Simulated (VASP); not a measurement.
# RbCd (Pm-3m) in VASP: further runs

The runs below take RbCd through single point, with PBE.

All numbers are computed with VASP 6.6.1; they aren't measurements. Logs are shortened: lines on timing, memory, paths and dates and some standing lists are left out, and cuts for length are marked.

## Step 1: The cell of the first run

The structure is cubic, space group Pm-3m (No. 221). Conventional cell: a = 4.065 Å, b = 4.065 Å, c = 4.065 Å, α = 90.00°, β = 90.00°, γ = 90.00°. Rb (site symmetry m-3m) has 8 Cd at 3.52 Å and 6 Rb at 4.07 Å within 4.6 Å. Cd (site symmetry m-3m) has 8 Rb at 3.52 Å and 6 Cd at 4.07 Å within 4.6 Å.

The cell was generated, and may not be a known phase.

## Step 2: Single point, PBE

Input file INCAR:

```
ALGO = Normal ; EDIFF = 1E-6
ENCUT = 520 ; GGA = PE
ISIF = 2 ; ISMEAR = 0
LASPH = True ; LCHARG = False
LREAL = False ; LWAVE = False
NBANDS = 18 ; NELM = 80
PREC = Accurate ; SIGMA = 0.1
```

Input file KPOINTS:

```
k-points
0
Gamma
  4 4 4
```

Input file POSCAR:

```
RbCd
1.0
    4.0652795900      0.0000000000      0.0000000000
    0.0000000000      4.0652795900      0.0000000000
    0.0000000000      0.0000000000      4.0652795900
Rb Cd
1 1
Direct
    0.5000000000      0.5000000000      0.5000000000
    0.0000000000      0.0000000000      0.0000000000
```

Potentials or basis: VASP PAW PBE potentials, release 64 (Rb_sv, Cd).

The run is started by

```bash
> cat potpaw_PBE.64/Rb_sv/POTCAR potpaw_PBE.64/Cd/POTCAR > POTCAR
> mpirun -np 1 vasp_std > vasp.out
```

OUTCAR:

```text
EDIFF = 1E-6
   ENCUT = 520
   GGA = PE
   ISIF = 2
   ISMEAR = 0
   LASPH = True
   LREAL = False
   NELM = 80
   PREC = Accurate

 ion  position               nearest neighbor table
   1  0.500  0.500  0.500-   2 3.52   2 3.52   2 3.52   2 3.52   2 3.52   2 3.52   2 3.52   2 3.52

   2  0.000  0.000  0.000-   1 3.52   1 3.52   1 3.52   1 3.52   1 3.52   1 3.52   1 3.52   1 3.52

  LATTYP: Found a simple cubic cell.
 ALAT       =     4.0652795900

  Lattice vectors:

 A1 = (   4.0652795900,   0.0000000000,   0.0000000000)
 A2 = (   0.0000000000,   4.0652795900,   0.0000000000)
 A3 = (   0.0000000000,   0.0000000000,   4.0652795900)

Analysis of symmetry for initial positions (statically):
=====================================================================
 Subroutine PRICEL returns:
 Original cell was already a primitive cell.

 Routine SETGRP: Setting up the symmetry group for a
 simple cubic supercell.

 Subroutine GETGRP returns: Found 48 space group operations
 (whereof 48 operations were pure point group operations)
 out of a pool of 48 trial point group operations.

The static configuration has the point symmetry O_h .

Analysis of symmetry for dynamics (positions and initial velocities):
=====================================================================
 Subroutine PRICEL returns:
 Original cell was already a primitive cell.

 Routine SETGRP: Setting up the symmetry group for a
 simple cubic supercell.

 Subroutine GETGRP returns: Found 48 space group operations
 (whereof 48 operations were pure point group operations)
 out of a pool of 48 trial point group operations.

The dynamic configuration has the point symmetry O_h .

 Subroutine INISYM returns: Found 48 space group operations
 (whereof 48 operations are pure point group operations),
 and found     1 'primitive' translations

----------------------------------------------------------------------------------------

                                     Primitive cell

  volume of cell :      67.1848

  direct lattice vectors                    reciprocal lattice vectors
     4.065279590  0.000000000  0.000000000     0.245985541  0.000000000  0.000000000
     0.000000000  4.065279590  0.000000000     0.000000000  0.245985541  0.000000000
     0.000000000  0.000000000  4.065279590     0.000000000  0.000000000  0.245985541

  length of vectors
     4.065279590  4.065279590  4.065279590     0.245985541  0.245985541  0.245985541

  position of ions in fractional coordinates (direct lattice)
     0.500000000  0.500000000  0.500000000
     0.000000000  0.000000000  0.000000000

  ion indices of the primitive-cell ions
   primitive index   ion index
                 1           1
                 2           2

----------------------------------------------------------------------------------------

 KPOINTS: k-points

Automatic generation of k-mesh.
 Grid dimensions read from file:
 generate k-points for:    4    4    4

 Generating k-lattice:

  Cartesian coordinates                     Fractional coordinates (reciprocal lattice)
     0.061496385  0.000000000  0.000000000     0.250000000  0.000000000  0.000000000
     0.000000000  0.061496385  0.000000000     0.000000000  0.250000000  0.000000000
     0.000000000  0.000000000  0.061496385     0.000000000  0.000000000  0.250000000

  Length of vectors
     0.061496385  0.061496385  0.061496385

  Shift w.r.t. Gamma in fractional coordinates (k-lattice)
     0.000000000  0.000000000  0.000000000

 Subroutine IBZKPT returns following result:
 ===========================================

 Found     10 irreducible k-points:

 Following reciprocal coordinates:
            Coordinates               Weight
  0.000000  0.000000  0.000000      1.000000
  0.250000  0.000000  0.000000      6.000000
  0.500000  0.000000  0.000000      3.000000
  0.250000  0.250000  0.000000     12.000000
  0.500000  0.250000  0.000000     12.000000
  0.500000  0.500000  0.000000      3.000000
  0.250000  0.250000  0.250000      8.000000
  0.500000  0.250000  0.250000     12.000000
  0.500000  0.500000  0.250000      6.000000
  0.500000  0.500000  0.500000      1.000000
   k-points           NKPTS =     10   k-points in BZ     NKDIM =     10   number of bands    NBANDS=     18
   number of dos      NEDOS =    301   number of ions     NIONS =      2
   total plane-waves  NPLWV =  27000
   dimension x,y,z NGX =    30 NGY =   30 NGZ =   30
   dimension x,y,z NGXF=    60 NGYF=   60 NGZF=   60
   ions per type =               1   1
   NGX,Y,Z   is equivalent  to a cutoff of  12.27, 12.27, 12.27 a.u.
   NGXF,Y,Z  is equivalent  to a cutoff of  24.54, 24.54, 24.54 a.u.
 SYSTEM =  unknown system
   PREC   = accura    normal or accurate (medium, high low for compatibility)
   ISTART =      0    job   : 0-new  1-cont  2-samecut
   ICHARG =      2    charge: 1-file 2-atom 10-const
   ISPIN  =      1    spin polarized calculation?
   LNONCOLLINEAR =      F non collinear calculations
   LSORBIT =      F    spin-orbit coupling
   LASPH  =      T    aspherical Exc in radial PAW
   ENCUT  =  520.0 eV  38.22 Ry    6.18 a.u.   7.56  7.56  7.56*2*pi/ulx,y,z
   NELM   =     80;   NELMIN=  2; NELMDL= -5     # of ELM steps
   EDIFF  = 0.1E-05   stopping-criterion for ELM
   LREAL  =      F    real-space projection
   EDIFFG = 0.1E-04   stopping-criterion for IOM
   NSW    =      0    number of steps for IOM
   IBRION =     -1    ionic relax: 0-MD 1-quasi-New 2-CG
   NFREE  =      0    steps in history (QN), initial steepest desc. (CG)
   ISIF   =      2    stress and relaxation
   ISYM   =      2    0-nonsym 1-usesym 2-fastsym
   POTIM  = 0.5000    time-step for ionic-motion
   TEBEG  =    0.0;   TEEND  =   0.0 temperature during run
   PSTRESS=    0.0 pullay stress
   NELECT =      21.0000    total number of electrons
   NUPDOWN=      -1.0000    fix difference up-down
   EMIN   =  10.00;   EMAX   =-10.00  energy-range for DOS
   EFERMI =   0.00;   METHOD = LEGACY
   ISMEAR =     0;   SIGMA  =   0.10  broadening in eV -4-tet -1-fermi 0-gaus
   EFERMI_NEDOS =   21; number of points for ismear=-14 and -15
   IALGO  =     38    algorithm
   IMIX   =      4    mixing-type and parameters
     AMIX     =   0.40;   BMIX     =  1.00
     AMIX_MAG =   1.60;   BMIX_MAG =  1.00
  volume/ion in A,a.u.               =      33.59       226.69
  Fermi-wavevector in a.u.,A,eV,Ry     =   1.111026  2.099534 16.794739  1.234379
  Thomas-Fermi vector in A             =   2.247584
   LORBIT       =      0    0 simple, 1 ext, 2 COOP (PROOUT), +10 PAW based schemes
   GGA     = PE    functional components
   LHFCALC =     F    Hartree Fock is set to
   AEXX    =    0.0000 exact exchange contribution
   IVDW    =     0    specifies the selected vdW correction
   LEPSILON=     F    determine dielectric tensor
   LRPA    =     F    only Hartree local field effects (RPA)
 non-spin polarized calculation
 Gauss-broadening in eV      SIGMA  =   0.10
  energy-cutoff  :      520.00
  volume of cell :       67.18
 maximum number of plane-waves:      1856
   NGX = 15   NGY = 15   NGZ = 15

 number of electron      20.9999992 magnetization

 Free energy of the ion-electron system (eV)
  ---------------------------------------------------
  ext. energy  EPLUGINS =         0.00000000
  ---------------------------------------------------
  free energy    TOTEN  =        -1.42448849 eV

  energy without entropy =       -1.41786330  energy(sigma->0) =       -1.42117589

 E-fermi :   2.0308     XC(G=0):  -8.6658

 val. band max:        1.6652407410   @ k =   0.5000   0.2500   0.2500
 cond. band min:       2.0991605548   @ k =   0.5000   0.5000   0.2500
 fundamental gap:      0.4339198138
 Fermi energy:         2.0307535577

 k-point     1 :       0.0000    0.0000    0.0000
  band No.  band energies     occupation
      1     -26.0051      2.00000
      2     -10.0147      2.00000
      3     -10.0147      2.00000
      4     -10.0147      2.00000
      5      -7.1392      2.00000
      6      -7.1392      2.00000
[... 10 lines left out ...]
     17       9.4045      0.00000
     18       9.4229      0.00000

 k-point     2 :       0.2500    0.0000    0.0000
  band No.  band energies     occupation
      1     -25.9921      2.00000
      2     -10.2822      2.00000
      3     -10.0060      2.00000
      4     -10.0060      2.00000
      5      -7.1304      2.00000
      6      -7.0564      2.00000
[... 10 lines left out ...]
     17      10.1427      0.00000
     18      10.1428      0.00000

 k-point     3 :       0.5000    0.0000    0.0000
  band No.  band energies     occupation
      1     -25.9791      2.00000
      2     -10.5241      2.00000
      3      -9.9973      2.00000
      4      -9.9973      2.00000
      5      -7.1216      2.00000
      6      -6.9933      2.00000
[... 10 lines left out ...]
     17      10.4501      0.00000
     18      10.4790      0.00000

 k-point     4 :       0.2500    0.2500    0.0000
  band No.  band energies     occupation
      1     -25.9797      2.00000
      2     -10.2704      2.00000
      3     -10.2112      2.00000
      4      -9.9838      2.00000
      5      -7.0939      2.00000
      6      -7.0263      2.00000
[... 10 lines left out ...]
     17       8.5148      0.00000
     18      11.2357      0.00000

 k-point     5 :       0.5000    0.2500    0.0000
  band No.  band energies     occupation
      1     -25.9672      2.00000
      2     -10.4586      2.00000
      3     -10.1996      2.00000
      4      -9.9614      2.00000
      5      -7.0833      2.00000
      6      -7.0521      2.00000
[... 10 lines left out ...]
     17       9.7355      0.00000
     18      10.4181      0.00000

 k-point     6 :       0.5000    0.5000    0.0000
  band No.  band energies     occupation
      1     -25.9552      2.00000
      2     -10.3910      2.00000
      3     -10.3910      2.00000
      4      -9.9244      2.00000
      5      -7.1087      2.00000
      6      -7.0669      2.00000
[... 10 lines left out ...]
     17       9.2202      0.00000
     18      11.0503      0.00000

 k-point     7 :       0.2500    0.2500    0.2500
  band No.  band energies     occupation
      1     -25.9675      2.00000
      2     -10.2311      2.00000
      3     -10.1983      2.00000
      4     -10.1983      2.00000
      5      -7.0479      2.00000
      6      -7.0262      2.00000
[... 10 lines left out ...]
     17      10.6698      0.00000
     18      10.6701      0.00000

 k-point     8 :       0.5000    0.2500    0.2500
  band No.  band energies     occupation
      1     -25.9553      2.00000
      2     -10.4186      2.00000
      3     -10.1855      2.00000
      4     -10.1689      2.00000
      5      -7.0741      2.00000
      6      -7.0231      2.00000
[... 10 lines left out ...]
     17      10.9267      0.00000
     18      11.5159      0.00000

 k-point     9 :       0.5000    0.5000    0.2500
  band No.  band energies     occupation
      1     -25.9434      2.00000
      2     -10.3784      2.00000
      3     -10.3784      2.00000
      4     -10.1549      2.00000
      5      -7.0393      2.00000
      6      -7.0177      2.00000
[... 10 lines left out ...]
     17      11.1502      0.00000
     18      11.2023      0.00000

 k-point    10 :       0.5000    0.5000    0.5000
  band No.  band energies     occupation
      1     -25.9315      2.00000
      2     -10.3659      2.00000
      3     -10.3659      2.00000
      4     -10.3659      2.00000
      5      -6.9827      2.00000
      6      -6.9827      2.00000
[... 10 lines left out ...]
     17      11.2718      0.00000
     18      11.2752      0.00000

------------------------ aborting loop because EDIFF is reached ----------------------------------------

  FORCE on cell =-STRESS in cart. coord.  units (eV):
  Direction    XX          YY          ZZ          XY          YZ          ZX
  --------------------------------------------------------------------------------------
  -------------------------------------------------------------------------------------
  Total        2.0031678      2.0031678      2.0031678     -0.0000000      0.0000000      0.0000000
  in kB       47.7701554     47.7701554     47.7701554     -0.0000000      0.0000000      0.0000000
  external PRESSURE =      47.7701554 kB  Pullay stress =       0.0000000 kB

 VOLUME and BASIS-vectors are now :
 -----------------------------------------------------------------------------
  energy-cutoff  :      520.00
  volume of cell :       67.18
      direct lattice vectors                 reciprocal lattice vectors
     4.065279590  0.000000000  0.000000000     0.245985541  0.000000000  0.000000000
     0.000000000  4.065279590  0.000000000     0.000000000  0.245985541  0.000000000
     0.000000000  0.000000000  4.065279590     0.000000000  0.000000000  0.245985541

 POSITION                                       TOTAL-FORCE (eV/Angst)
 -----------------------------------------------------------------------------------
      2.03264      2.03264      2.03264         0.000000      0.000000      0.000000
      0.00000      0.00000      0.00000         0.000000      0.000000      0.000000
 -----------------------------------------------------------------------------------
    total drift:                                0.000000      0.000000     -0.000000

  FREE ENERGIE OF THE ION-ELECTRON SYSTEM (eV)
  ---------------------------------------------------
  free  energy   TOTEN  =        -1.4244884924 eV

  energy  without entropy=       -1.4178632964  energy(sigma->0) =       -1.42117589
```

It took 12 s on 1 thread of Intel Xeon Platinum 8375C at 2.90GHz (Ice Lake), shared host; peak memory 0.17 GiB.

What came out:

```
Free energy            : -1.4245 eV
Pressure               : 4.8 GPa
Band gap on the k mesh : zero (an odd number of electrons rules out a gap without spin polarisation)
```

Levels at points of the mesh, in eV from the Fermi level:
| k point | band 7 | band 8 | band 9 | band 10 | band 11 | band 12 | band 13 | band 14 |
| --- | --- | --- | --- | --- | --- | --- | --- | --- |
| (0.00, 0.00, 0.00) | -9.03 | -9.03 | -9.03 | -5.46 | 2.54 | 2.54 | 4.18 | 4.18 |
| (0.50, 0.00, 0.00) | -9.02 | -9.02 | -9.01 | -3.34 | -1.69 | 3.04 | 3.04 | 3.23 |
| (0.50, 0.50, 0.00) | -9.08 | -9.08 | -8.94 | -3.19 | 0.57 | 0.57 | 2.39 | 5.44 |
| (0.50, 0.50, 0.50) | -9.01 | -8.94 | -8.94 | -1.28 | -0.37 | -0.37 | -0.37 | 5.87 |

Caveat: the k points lie up to 0.39 Å⁻¹ apart, too coarse for converged energies and pressures of a metal.

(Part 1 of 2 ends here.)

The gap in the log of VASP goes by the Fermi energy; the results here count the filled bands.